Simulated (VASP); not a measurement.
**SiO2: single point with PBE**

The system is SiO2, a slab with vacuum.

```
Si O
1.0
     2.59897    0.00000    0.00000
    -1.29949    2.25077    0.00000
     0.00000    0.00000   28.12908
Si O
1 2
Direct
  0.33333 0.66667 0.31995
  0.66667 0.33333 0.35799
  0.66667 0.33333 0.28191
```

| Item | Value |
| --- | --- |
| Program | VASP 6.6.1 |
| Task | single point |
| Functional | PBE |
| Potentials or basis | VASP PAW PBE potentials, release 64 (Si, O) |
| Cutoff | 520 eV |
| k mesh | 12 × 12 × 1 |
| Occupations | fermi-dirac, width 0.02 eV |
| Spin | no spin polarisation |

```yaml
Largest_force: 0.777 eV/Å
Band_gap_on_the_k_mesh: 3.46 eV, indirect (least direct gap 4.12 eV)
```

Forces on the atoms (eV/Å):
```
Si   0.000  0.000  0.000
O    0.000  0.000  0.777
O    0.000  0.000 -0.777
```

Levels at points of the mesh, in eV from the valence-band top:
```tsv
k point	band 5	band 6	band 7	band 8	band 9	band 10	band 11	band 12
(0.00, 0.00, 0.00)	-2.20	-1.20	-0.74	-0.74	3.46	8.22	8.39	8.76
(0.50, 0.00, 0.00)	-4.46	-3.71	-1.90	-0.13	3.99	6.93	11.57	13.12
```

Run time: 45 s on 1 thread of Intel(R) Xeon(R) 6975P-C (Granite Rapids), on a shared host, peak memory 0.28 GiB.
